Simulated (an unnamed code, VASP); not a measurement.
**One calculation of NaRu, two programs**

```
CELL_PARAMETERS angstrom
2.70661 0.00000 0.00000
-1.35331 2.34399 0.00000
0.00000 0.00000 5.21844
ATOMIC_POSITIONS crystal
Na 0.66667 0.33333 0.00000
Ru 0.00000 0.00000 0.50000
```

Alike in both runs: functional PBE; k mesh 6 × 6 × 4; occupations gaussian, width 0.1 eV; no spin polarisation.

The unnamed code relaxed the structure, and its values are those at the end. VASP's run is a single point on that final structure, the one shown.

```csv
,VASP,unnamed code
version,VASP 6.6.1,unnamed code
potentials or method,"VASP PAW PBE potentials, release 64 (Na_pv, Ru_pv)","scalar-relativistic, plane waves, PAW"
plane-wave cutoff (eV),520,420
valence electrons in the cell,21,25
```

|  | VASP | unnamed code | unnamed code less VASP |
| --- | --- | --- | --- |
| gap on the k mesh at the Fermi level (eV) | none | none | - |
| pressure (GPa) | 0.1 | 0.1 | +0.01 |

A gap of «none» marks a metal or a gap that the smearing closes. VASP's potentials hold 21 valence electrons a cell and the unnamed code's 25, so a difference there can come from the potentials and not from the codes.

The k mesh is coarse, so the values compare programs but aren't converged.

Time and hardware:

- unnamed code: 11 s of wall time on 1 thread of an Intel Xeon Platinum 8488C (Sapphire Rapids), started by `dft run input.yaml --threads 1 --pin off --max-ram 2560MiB --backend cpu --events-out ev --progress --plain --runs-dir out`.

Each time is that of a single run on a shared host, so it is rough. The unnamed code's time covers its whole relaxation, of 8 steps. The unnamed code was a development build. These times show the scale of the cost.
